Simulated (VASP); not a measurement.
Runs of VASP 6.6.1 on Bi. The structure is that of space group P6_3/mmc (No. 194), or close to it. The cells are those of the table. This isn't the form of Bi at room conditions, which is rhombohedral.

```csv
task,cell,k mesh,cutoff (eV),gap on the mesh (eV),pressure (GPa)
single point,"a = 3.627, b = 3.627, c = 6.020 Å, angles 90.0, 90.0, 120.0°, 2 atoms",10 × 10 × 6,520,none,0.1
relaxation of cell and atoms,"relaxed from a = 3.558, b = 3.558, c = 5.810 Å, angles 90.0, 90.0, 120.0°, 2 atoms",10 × 10 × 6,600,none,0.0
single point,"a = 3.627, b = 3.627, c = 6.020 Å, angles 90.0, 90.0, 120.0°, 2 atoms",11 × 11 × 6,520,none,0.1
single point,"a = 3.528, b = 3.528, c = 5.855 Å, angles 90.0, 90.0, 120.0°, 2 atoms",11 × 11 × 6,520,none,4.3
single point,"a = 3.578, b = 3.578, c = 5.938 Å, angles 90.0, 90.0, 120.0°, 2 atoms",11 × 11 × 6,520,none,(a)
```

Alike in all rows: level BLYP; potentials or basis VASP PAW PBE potentials, release 64 (Bi_d); no spin polarisation; smearing fermi-dirac 0.1 eV.

Q: Estimate the missing entries.

A: (a) 2.0.

Caveats: the PAW data sets were made with another functional, which shifts forces and pressure a little; spin-orbit coupling is left out, which moves the levels of the heavy elements; the cell stands under pressure (at least some runs).

A k mesh can miss the band edges, and the runs leave out spin-orbit coupling on Bi.

A gap of «none» marks levels without a gap at the run's occupations.

Wall time of the runs with 2 atoms in the input: BLYP single point (4 runs), 32 to 37 s each; BLYP cell relaxation, 3.5 min. They ran on one MPI rank of Intel Xeon 6975P-C (Granite Rapids). Launch command: `mpirun -np 1 vasp_std > vasp.out`. This isn't a like-for-like benchmark. The hosts were shared with other jobs, which can slow a run.
